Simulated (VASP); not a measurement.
Write the native input for VASP 6.6.1 that does the following.

```yaml
Task: single point
Functional: PBE
Potentials_or_basis: VASP PAW PBE potentials, release 64 (Cr_pv, O)
Cutoff: 520 eV
k_mesh: 6 × 6 × 4
Occupations: gaussian, width 0.1 eV
Spin: collinear spin, ferrimagnetic start
Starting_moments: "[3.15, -1.05, -1.05, 0.0, 0.0] μB"
Dipole_correction: no
Further_INCAR_settings: ALGO = Normal; EDIFF = 1e-07; NBANDS = 36
```

The structure of Cr3O2 lies in POSCAR:

```
Cr3O2
1.0
    2.8895092494      0.0000000000      0.0000000000
   -1.4447546247      2.5023884144      0.0000000000
    0.0000000000      0.0000000000      7.3059209455
Cr O
3 2
Direct
    0.0000000000      0.0000000000      0.0000000000
    0.3333333333      0.6666666667      0.5993771307
    0.6666666667      0.3333333333      0.4006228693
    0.3333333333      0.6666666667      0.1495415039
    0.6666666667      0.3333333333      0.8504584961
```

These files were run (other wordings do the same):

INCAR

```
SYSTEM = Cr3O2
ALGO = Normal
EDIFF = 1E-7
ENCUT = 520
GGA = PE
ISIF = 2
ISMEAR = 0
ISPIN = 2
LASPH = .True.
LCHARG = .True.
LELF = .True.
LMAXMIX = 4
LORBIT = 11
LREAL = .False.
LVHAR = .True.
LWAVE = .False.
MAGMOM = 3.15 -1.05 -1.05 0 0
NBANDS = 36
NELM = 150
PREC = Accurate
SIGMA = 0.1
```

KPOINTS

```
k-points
0
Gamma
  6 6 4
  0 0 0
```

Potentials or basis: VASP PAW PBE potentials, release 64 (Cr_pv, O).

Run with:

```sh
$ cat potpaw_PBE.64/Cr_pv/POTCAR potpaw_PBE.64/O/POTCAR > POTCAR
$ mpirun -np 1 vasp_std > vasp.out
```

Results of the run:

```yaml
Pressure: -6.6 GPa
Largest_force: 0.867 eV/Å
Net_moment: -0.34 μB per cell
Site_moments: Cr -0.31, -0.01 (each value once); O +0.00 μB
Valence_electrons_inside_the_program's_atomic_spheres: Cr 10.81, 11.00 (each value once); O 5.00
```

Caveat: the k points lie up to 0.42 Å⁻¹ apart.

It took 8.7 min on 1 thread of Intel(R) Xeon(R) 6975P-C (Granite Rapids), on a shared host, peak memory 0.24 GiB.
